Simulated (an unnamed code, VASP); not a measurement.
**Two plane-wave programs on WSe2**

POSCAR

```
WSe2
1.0
    3.2790157229      0.0000000000      0.0000000000
   -1.6395078614      2.8397109154      0.0000000000
    0.0000000000      0.0000000000     12.7885054381
W Se
2 4
Direct
    0.3333333333      0.6666666667      0.2500000000
    0.6666666667      0.3333333333      0.7500000000
    0.3333333333      0.6666666667      0.6182884592
    0.6666666667      0.3333333333      0.1182884592
    0.3333333333      0.6666666667      0.8817115408
    0.6666666667      0.3333333333      0.3817115408
```

File INCAR.step1:

```
SYSTEM = WSe2
ALGO = Normal
EDIFF = 1E-4
ENCUT = 600
GGA = PE
ISMEAR = 0
LASPH = .TRUE.
LCHARG = .FALSE.
LREAL = .FALSE.
LWAVE = .TRUE.
NELM = 80
PREC = Accurate
SIGMA = 0.02
```

File INCAR.step2:

```
SYSTEM = WSe2
ALGO = Normal
EDIFF = 1E-7
EDIFFG = -0.005
ENCUT = 600
IBRION = 2
ISIF = 3
ISMEAR = 0
ISTART = 1
LASPH = .TRUE.
LCHARG = .FALSE.
LMIXTAU = .TRUE.
LREAL = .FALSE.
LWAVE = .FALSE.
METAGGA = R2SCAN
NELM = 80
NSW = 70
PREC = Accurate
SIGMA = 0.02
```

KPOINTS

```
k-points
0
G
  9 9 2
  0 0 0
```

Input for the unnamed code:

```yaml
crystal:
  lattice:
    - [3.2790157229, 0.0, 0.0]
    - [-1.6395078614, 2.8397109154, 0.0]
    - [0.0, 0.0, 12.7885054381]
  atoms:
    - { symbol: W, position: [0.3333333333, 0.6666666667, 0.25] }
    - { symbol: W, position: [0.6666666667, 0.3333333333, 0.75] }
    - { symbol: Se, position: [0.3333333333, 0.6666666667, 0.6182884592] }
    - { symbol: Se, position: [0.6666666667, 0.3333333333, 0.1182884592] }
    - { symbol: Se, position: [0.3333333333, 0.6666666667, 0.8817115408] }
    - { symbol: Se, position: [0.6666666667, 0.3333333333, 0.3817115408] }
basis:
  ecutwfc: 500
kpoints:
  mp_grid: { grid: [9, 9, 2] }
hamiltonian:
  xc: r2scan
scf:
  occupations: { method: gaussian, width: 0.02 }
output:
  forces: true
  stress: true
  eigenvalues: true
  write_density: true
  write_potential: true
  elf: true
  volumetric_format: npy
relax:
  adjacent_minimum: "off"
  f_tol: 0.005
  max_steps: 50
  cell: { stress_tol: 0.05 }
```

Alike in both runs: task relaxation of cell and atoms; functional r2SCAN; k mesh 9 × 9 × 2; occupations gaussian, width 0.02 eV; no spin polarisation.

|  | VASP | unnamed code |
| --- | --- | --- |
| version | VASP 6.6.1 | unnamed code |
| potentials or method | VASP PAW PBE potentials, release 64 (W_sv, Se) | scalar-relativistic, plane waves, PAW |
| plane-wave cutoff (eV) | 600 | 500 |
| valence electrons in the cell | 52 | 92 |

```tsv
	VASP	unnamed code	unnamed code less VASP
gap on the k mesh at the Fermi level, each at its own relaxed structure (eV)	1.41	1.42	+0.016
relaxed volume (Å³/atom)	21.73	21.75	+0.021
relaxed length of the cell vector where the two differ most in proportion (Å)	13.677	13.712	+0.0342
```

VASP's potentials were made for PBE, not for r2SCAN. VASP's potentials hold 52 valence electrons a cell and the unnamed code's 92, so a difference there can come from the potentials and not from the codes.

Neither program's run includes spin-orbit coupling.

Cost of the runs:

- unnamed code: 94 s of wall time on 2 threads of an Intel Xeon Platinum 8259CL (Skylake/Cascade Lake), started by `dft run input.yaml --threads 2 --pin off --max-ram 5120MiB --backend cpu --events-out ev --progress --plain --runs-dir out`.

Each run was timed once on a shared host, so it is rough. The unnamed code's time covers its whole relaxation, of 8 steps. The unnamed code was a development build. These times show the scale of the cost.
